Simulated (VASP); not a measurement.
# Ba (Pm-3m) in VASP: notebook, part 2 of 2

VASP 6.6.1. The steps go on from the part before.

**4. Single point, PBEsol**

This run uses another cell than the first one, of 32.26 Å³/atom.

The input, INCAR:

```
SYSTEM = Ba
PREC = Accurate
ENCUT = 500
EDIFF = 1E-6
ISMEAR = -1
SIGMA = 0.05
LREAL = .False.
LASPH = .True.
NELM = 120
ALGO = Normal
ISIF = 2
LWAVE = .False.
LCHARG = .False.
GGA = PS
NBANDS = 11
GGA_COMPAT = .False.
```

The input, KPOINTS:

```
regular mesh
0
Gamma
  11 11 11
  0 0 0
```

The input, POSCAR:

```
Ba
1.0
    3.1835318251      0.0000000000      0.0000000000
    0.0000000000      3.1835318251      0.0000000000
    0.0000000000      0.0000000000      3.1835318251
Ba
1
Direct
    0.0000000000      0.0000000000      0.0000000000
```

Potentials or basis: VASP PAW PBE potentials, release 64 (Ba_sv).

Launch:

```bash
> cat potpaw_PBE.64/Ba_sv/POTCAR > POTCAR
> mpirun -np 1 vasp_std > vasp.out
```

OUTCAR:

```text
SYSTEM = Ba
   PREC = Accurate
   ENCUT = 500
   EDIFF = 1E-6
   ISMEAR = -1
   LREAL = .False.
   LASPH = .True.
   NELM = 120
   ISIF = 2
   GGA = PS

 ion  position               nearest neighbor table
   1  0.000  0.000  0.000-

  LATTYP: Found a simple cubic cell.
 ALAT       =     3.1835318251

  Lattice vectors:

 A1 = (   3.1835318251,   0.0000000000,   0.0000000000)
 A2 = (   0.0000000000,   3.1835318251,   0.0000000000)
 A3 = (   0.0000000000,   0.0000000000,   3.1835318251)

Analysis of symmetry for initial positions (statically):
=====================================================================
 Subroutine PRICEL returns:
 Original cell was already a primitive cell.

 Routine SETGRP: Setting up the symmetry group for a
 simple cubic supercell.

 Subroutine GETGRP returns: Found 48 space group operations
 (whereof 48 operations were pure point group operations)
 out of a pool of 48 trial point group operations.

The static configuration has the point symmetry O_h .

Analysis of symmetry for dynamics (positions and initial velocities):
=====================================================================
 Subroutine PRICEL returns:
 Original cell was already a primitive cell.

 Routine SETGRP: Setting up the symmetry group for a
 simple cubic supercell.

 Subroutine GETGRP returns: Found 48 space group operations
 (whereof 48 operations were pure point group operations)
 out of a pool of 48 trial point group operations.

The dynamic configuration has the point symmetry O_h .

 Subroutine INISYM returns: Found 48 space group operations
 (whereof 48 operations are pure point group operations),
 and found     1 'primitive' translations

----------------------------------------------------------------------------------------

                                     Primitive cell

  volume of cell :      32.2647

  direct lattice vectors                    reciprocal lattice vectors
     3.183531825  0.000000000  0.000000000     0.314116539  0.000000000  0.000000000
     0.000000000  3.183531825  0.000000000     0.000000000  0.314116539  0.000000000
     0.000000000  0.000000000  3.183531825     0.000000000  0.000000000  0.314116539

  length of vectors
     3.183531825  3.183531825  3.183531825     0.314116539  0.314116539  0.314116539

  position of ions in fractional coordinates (direct lattice)
     0.000000000  0.000000000  0.000000000

  ion indices of the primitive-cell ions
   primitive index   ion index
                 1           1

----------------------------------------------------------------------------------------

 KPOINTS: regular mesh

Automatic generation of k-mesh.
 Grid dimensions read from file:
 generate k-points for:   11   11   11

 Generating k-lattice:

  Cartesian coordinates                     Fractional coordinates (reciprocal lattice)
     0.028556049  0.000000000  0.000000000     0.090909091  0.000000000  0.000000000
     0.000000000  0.028556049  0.000000000     0.000000000  0.090909091  0.000000000
     0.000000000  0.000000000  0.028556049     0.000000000  0.000000000  0.090909091

  Length of vectors
     0.028556049  0.028556049  0.028556049

  Shift w.r.t. Gamma in fractional coordinates (k-lattice)
     0.000000000  0.000000000  0.000000000

 Subroutine IBZKPT returns following result:
 ===========================================

 Found     56 irreducible k-points:

 Following reciprocal coordinates:
            Coordinates               Weight
  0.000000  0.000000  0.000000      1.000000
  0.090909  0.000000  0.000000      6.000000
  0.181818  0.000000  0.000000      6.000000
  0.272727  0.000000  0.000000      6.000000
  0.363636  0.000000  0.000000      6.000000
  0.454545  0.000000  0.000000      6.000000
[... 16 lines left out ...]
  0.181818  0.090909  0.090909     24.000000
  0.272727  0.090909  0.090909     24.000000
 [... further k-points ...]
   k-points           NKPTS =     56   k-points in BZ     NKDIM =     56   number of bands    NBANDS=     11
   number of dos      NEDOS =    301   number of ions     NIONS =      1
   total plane-waves  NPLWV =  13824
   dimension x,y,z NGX =    24 NGY =   24 NGZ =   24
   dimension x,y,z NGXF=    48 NGYF=   48 NGZF=   48
   ions per type =               1
   NGX,Y,Z   is equivalent  to a cutoff of  12.53, 12.53, 12.53 a.u.
   NGXF,Y,Z  is equivalent  to a cutoff of  25.07, 25.07, 25.07 a.u.
 SYSTEM =  Ba
   PREC   = accura    normal or accurate (medium, high low for compatibility)
   ISTART =      0    job   : 0-new  1-cont  2-samecut
   ICHARG =      2    charge: 1-file 2-atom 10-const
   ISPIN  =      1    spin polarized calculation?
   LNONCOLLINEAR =      F non collinear calculations
   LSORBIT =      F    spin-orbit coupling
   LASPH  =      T    aspherical Exc in radial PAW
   ENCUT  =  500.0 eV  36.75 Ry    6.06 a.u.   5.80  5.80  5.80*2*pi/ulx,y,z
   NELM   =    120;   NELMIN=  2; NELMDL= -5     # of ELM steps
   EDIFF  = 0.1E-05   stopping-criterion for ELM
   LREAL  =      F    real-space projection
   EDIFFG = 0.1E-04   stopping-criterion for IOM
   NSW    =      0    number of steps for IOM
   IBRION =     -1    ionic relax: 0-MD 1-quasi-New 2-CG
   NFREE  =      0    steps in history (QN), initial steepest desc. (CG)
   ISIF   =      2    stress and relaxation
   ISYM   =      2    0-nonsym 1-usesym 2-fastsym
   POTIM  = 0.5000    time-step for ionic-motion
   TEBEG  =    0.0;   TEEND  =   0.0 temperature during run
   PSTRESS=    0.0 pullay stress
   NELECT =      10.0000    total number of electrons
   NUPDOWN=      -1.0000    fix difference up-down
   EMIN   =  10.00;   EMAX   =-10.00  energy-range for DOS
   EFERMI =   0.00;   METHOD = LEGACY
   ISMEAR =    -1;   SIGMA  =   0.05  broadening in eV -4-tet -1-fermi 0-gaus
   EFERMI_NEDOS =   21; number of points for ismear=-14 and -15
   IALGO  =     38    algorithm
   IMIX   =      4    mixing-type and parameters
     AMIX     =   0.40;   BMIX     =  1.00
     AMIX_MAG =   1.60;   BMIX_MAG =  1.00
  volume/ion in A,a.u.               =      32.26       217.73
  Fermi-wavevector in a.u.,A,eV,Ry     =   1.107896  2.093620 16.700245  1.227433
  Thomas-Fermi vector in A             =   2.244416
   LORBIT       =      0    0 simple, 1 ext, 2 COOP (PROOUT), +10 PAW based schemes
   GGA     = PS    functional components
   LHFCALC =     F    Hartree Fock is set to
   AEXX    =    0.0000 exact exchange contribution
   IVDW    =     0    specifies the selected vdW correction
   LEPSILON=     F    determine dielectric tensor
   LRPA    =     F    only Hartree local field effects (RPA)
 non-spin polarized calculation
  energy-cutoff  :      500.00
  volume of cell :       32.26
 maximum number of plane-waves:       840
 NGX is ok and might be reduce to    24

 number of electron      10.0000000 magnetization

 number of electron       9.9999999 magnetization

 Free energy of the ion-electron system (eV)
  ---------------------------------------------------
  ext. energy  EPLUGINS =         0.00000000
  ---------------------------------------------------
  free energy    TOTEN  =        -1.22310655 eV

  energy without entropy =       -1.20851143  energy(sigma->0) =       -1.21580899

 E-fermi :   4.5993     XC(G=0): -10.0040

 val. band max:        4.5824787644   @ k =   0.3636   0.0000   0.0000
 cond. band min:       4.6218021164   @ k =   0.4545   0.1818   0.0000
 fundamental gap:      0.0393233520
 Fermi energy:         4.5992888248

 k-point     1 :       0.0000    0.0000    0.0000
  band No.  band energies     occupation
      1     -24.6785      2.00000
      2      -7.9109      2.00000
      3      -7.9109      2.00000
      4      -7.9109      2.00000
      5       2.3811      2.00000
      6       3.6885      2.00000
      7       3.6885      2.00000
      8      13.5579      0.00000
      9      13.5579      0.00000
     10      13.5579      0.00000
     11      16.7702      0.00000
[... 309 lines left out ...]
 k-point    24 :       0.2727    0.0909    0.0909
  band No.  band energies     occupation
      1     -24.3018      2.00000
      2     -10.0412      2.00000
      3      -8.0189      2.00000
      4      -7.9900      2.00000
      5       4.1995      1.99933
      6       4.9326      0.00254
      7       6.9236      0.00000
      8       9.1439      0.00000
      9       9.8048      0.00000
     10      12.3715      0.00000
     11      14.6945      0.00000

 [... further k-points ...]

------------------------ aborting loop because EDIFF is reached ----------------------------------------

  FORCE on cell =-STRESS in cart. coord.  units (eV):
  Direction    XX          YY          ZZ          XY          YZ          ZX
  --------------------------------------------------------------------------------------
  -------------------------------------------------------------------------------------
  Total        2.5907176      2.5907176      2.5907176     -0.0000000      0.0000000     -0.0000000
  in kB      128.6480113    128.6480113    128.6480113     -0.0000000      0.0000000     -0.0000000
  external PRESSURE =     128.6480113 kB  Pullay stress =       0.0000000 kB

 VOLUME and BASIS-vectors are now :
 -----------------------------------------------------------------------------
  energy-cutoff  :      500.00
  volume of cell :       32.26
      direct lattice vectors                 reciprocal lattice vectors
     3.183531825  0.000000000  0.000000000     0.314116539  0.000000000  0.000000000
     0.000000000  3.183531825  0.000000000     0.000000000  0.314116539  0.000000000
     0.000000000  0.000000000  3.183531825     0.000000000  0.000000000  0.314116539

 POSITION                                       TOTAL-FORCE (eV/Angst)
 -----------------------------------------------------------------------------------
      0.00000      0.00000      0.00000         0.000000      0.000000      0.000000
 -----------------------------------------------------------------------------------
    total drift:                                0.000000      0.000000      0.000000

  FREE ENERGIE OF THE ION-ELECTRON SYSTEM (eV)
  ---------------------------------------------------
  free  energy   TOTEN  =        -1.2231065518 eV

  energy  without entropy=       -1.2085114324  energy(sigma->0) =       -1.21580899
```

stdout:

```text
POSCAR found type information on POSCAR Ba
 POSCAR found :  1 types and       1 ions
 scaLAPACK will be used
 -----------------------------------------------------------------------------
|                                                                             |
|                                                                             |
|     You enforced a specific xc type in the INCAR file but a different       |
|     I HOPE YOU KNOW WHAT YOU ARE DOING!                                     |
|                                                                             |
 -----------------------------------------------------------------------------

 LDA part: xc-table for (Slater+PW92), standard interpolation
 POSCAR, INCAR and KPOINTS ok, starting setup
 FFT: planning ... GRIDC
 FFT: planning ... GRID_SOFT
 FFT: planning ... GRID
 WAVECAR not read
 entering main loop
```

Run time: 12 s. Hardware: 1 thread of Intel Xeon (Emerald Rapids), shared host; peak memory 0.14 GiB.

What came out:

```yaml
Free_energy: -1.2231 eV
Pressure: 12.9 GPa
Band_gap_on_the_k_mesh: zero (bands 5 and 6 overlap by 1.93 eV)
```

Levels at points of the mesh, in eV from the Fermi level:
```csv
k point,band 2,band 3,band 4,band 5,band 6,band 7,band 8,band 9
"(0.00, 0.00, 0.00)",-12.51,-12.51,-12.51,-2.22,-0.91,-0.91,8.96,8.96
```

Caveat: the cell stands under pressure; the PAW data sets were made with another functional, which shifts forces and pressure a little; spin-orbit coupling is left out, which moves the levels of the heavy elements.

**5. Relaxation of cell and atoms, PBEsol, target pressure 10 GPa, at which the enthalpy is minimised**

This run uses another cell than the first one, of 69.43 Å³/atom.

The input, INCAR:

```
SYSTEM = Ba
PREC = Accurate
ENCUT = 500
EDIFF = 1E-7
ISMEAR = -1
SIGMA = 0.05
LREAL = .FALSE.
LASPH = .TRUE.
NELM = 120
ALGO = Normal
ISIF = 3
LWAVE = .FALSE.
LCHARG = .FALSE.
GGA = PS
IBRION = 2
NSW = 50
EDIFFG = -0.01
PSTRESS = 100.0
GGA_COMPAT = .FALSE.
NELMIN = 4
```

The input, KPOINTS:

```
regular mesh
0
G
  11 11 11
  0 0 0
```

The input, POSCAR:

```
Ba
1.0
    4.1100000000      0.0000000000      0.0000000000
    0.0000000000      4.1100000000      0.0000000000
    0.0000000000      0.0000000000      4.1100000000
Ba
1
Direct
    0.0000000000      0.0000000000      0.0000000000
```

Launch:

```bash
> cat potpaw_PBE.64/Ba_sv/POTCAR > POTCAR
> mpirun -np 1 vasp_std > vasp.out
```

Run time: 35 s. Hardware: 1 thread of Intel Xeon 8481C, shared host; peak memory 0.2 GiB.

Results (log left out):

* Free energy: -1.3775 eV
* Relaxed volume: 34.45 Å³/atom
* Relaxed cell: a = 3.254 Å, b = 3.254 Å, c = 3.254 Å, α = 90.00°, β = 90.00°, γ = 90.00°
* Space group after relaxing (to 0.1 Å): Pm-3m (No. 221)
* Energy change on relaxing (the run minimises the enthalpy): +420.5 meV/atom
* Ionic steps: 3
* Pressure after relaxing: 10.0 GPa
* Band gap on the k mesh: zero (bands 5 and 6 overlap by 1.55 eV)

Step by step:
| step | energy change (eV) | largest force (eV/Å) | pressure (GPa) | volume (Å³) |
| --- | --- | --- | --- | --- |
| 1 | 0.0000 | 0.0000 | -1.19 | 69.43 |
| 2 | 0.6650 | 0.0000 | 14.69 | 31.21 |
| 3 | 0.4205 | 0.0000 | 9.98 | 34.45 |

Final structure:
```
Ba
1.0
     3.25377    0.00000    0.00000
     0.00000    3.25377    0.00000
     0.00000    0.00000    3.25377
Ba
1
Direct
  0.00000 0.00000 0.00000
```

Levels at points of the mesh, in eV from the Fermi level:
```csv
k point,band 2,band 3,band 4,band 5,band 6,band 7,band 8,band 9
"(0.00, 0.00, 0.00)",-12.66,-12.66,-12.66,-2.32,-0.76,-0.76,8.45,8.45
```

Caveat: the cell is relaxed towards a set pressure, so the run minimises the enthalpy, not the energy; the volume moved by over 15 % at a fixed basis, so the end points are rough; the PAW data sets were made with another functional, which shifts forces and pressure a little; spin-orbit coupling is left out, which moves the levels of the heavy elements.

**6. The runs side by side**

| task | cell | gap on the mesh (eV) | pressure (GPa) |
| --- | --- | --- | --- |
| single point | a = 3.381 Å, 1 atom | none | 6.2 |
| relaxation of cell and atoms | relaxed to 5 GPa from a = 4.110 Å, 1 atom | none | 5.0 |
| single point | a = 3.184 Å, 1 atom | none | 12.9 |
| relaxation of cell and atoms | relaxed to 10 GPa from a = 4.110 Å, 1 atom | none | 10.0 |

Alike in all rows: level PBEsol; potentials or basis VASP PAW PBE potentials, release 64 (Ba_sv); no spin polarisation; k mesh 11 × 11 × 11; cutoff (eV) 500; smearing fermi-dirac 0.05 eV.

Caveats: the PAW data sets were made with another functional, which shifts forces and pressure a little; spin-orbit coupling is left out, which moves the levels of the heavy elements; the cell stands under pressure (at least some runs); the cell is relaxed towards a set pressure, so the run minimises the enthalpy, not the energy (at least some runs); the volume moved by over 15 % at a fixed basis, so the end points are rough (at least some runs).

Total energies depend on the potentials used, so only differences within one code and one set of settings carry meaning.

The gap in the log of VASP goes by the Fermi energy; the results here count the filled bands.